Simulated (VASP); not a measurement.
A run of VASP 6.6.1 is set up as follows.

File INCAR:

```
SYSTEM = NbN
PREC = Accurate
ENCUT = 600
EDIFF = 1E-6
ISMEAR = 1
SIGMA = 0.0126
LREAL = .False.
LASPH = .True.
NELM = 120
ALGO = Normal
ISIF = 2
LWAVE = .False.
LCHARG = .False.
GGA = PE
NBANDS = 16
GGA_COMPAT = .False.
```

KPOINTS

```
regular mesh
0
Gamma
  10 10 10
  0 0 0
```

File POSCAR:

```
NbN
1.0
    0.0000000000      2.2106491220      2.2106491220
    2.2106491220      0.0000000000      2.2106491220
    2.2106491220      2.2106491220      0.0000000000
Nb N
1 1
Direct
    0.0000000000      0.0000000000      0.0000000000
    0.5000000000      0.5000000000      0.5000000000
```

Potentials or basis: VASP PAW PBE potentials, release 64 (Nb_sv, N).

The run is started by

```bash
$ cat potpaw_PBE.64/Nb_sv/POTCAR potpaw_PBE.64/N/POTCAR > POTCAR
$ mpirun -np 1 vasp_std > vasp.out
```

Task: What does it give for the pressure?

Result: -0.7 GPa.

Task: What does it give for the band gap on the k mesh?

Result: Zero (bands 9 and 10 overlap by 3.39 eV).

The PBE single point behind this (2 atoms in its input) needed 25 s of wall time on one MPI rank of AMD EPYC 7R13 (Zen 3). The host was shared with other jobs, which can slow a run.
